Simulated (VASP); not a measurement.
Ag2Cl3, 5 atoms in the cell. The structure is trigonal, space group P-3m1 (No. 164). The conventional cell has a = 4.385 Å, b = 4.385 Å, c = 6.822 Å, α = 90.00°, β = 90.00°, γ = 120.00°. Ag (site symmetry 3m) has 7 Cl at 2.64 to 3.03 Å within 3.5 Å. Cl (site symmetry -3m) has 6 Ag at 3.03 Å and 6 Cl at 3.50 Å within 4.0 Å. Within 3.6 Å of Cl (site symmetry 3m) lie 4 Ag at 2.64 to 2.73 Å and 6 Cl at 3.21 to 3.50 Å. 

- Program: VASP 6.6.1
- Task: relaxation of cell and atoms
- Functional: PBE
- Potentials or basis: VASP PAW PBE potentials, release 64 (Ag_sv_GW, Cl)
- Cutoff: 630 eV
- k mesh: 6 × 6 × 4
- Occupations: gaussian, width 0.1 eV
- Spin: no spin polarisation
- Dipole correction: no
- Further INCAR settings: ALGO = Normal; EDIFF = 1e-07; IBRION = 2; EDIFFG = -0.04; NSW = 90; ISIF = 3

Potentials or basis: VASP PAW PBE potentials, release 64 (Ag_sv_GW, Cl).

Command:

```bash
$ cat potpaw_PBE.64/Ag_sv_GW/POTCAR potpaw_PBE.64/Cl/POTCAR > POTCAR
$ mpirun -np 1 vasp_std > vasp.out
```

Hardware: 1 thread of AMD EPYC 7R43 64-Core Processor (Zen 3) (shared host).

Task: Estimate the wall time of this run.

Result: Wall time 22 min on 1 thread of AMD EPYC 7R43 64-Core Processor (Zen 3), on a shared host, peak memory 0.29 GiB. Counts: scf iterations 100, k points 24, ion steps 8.
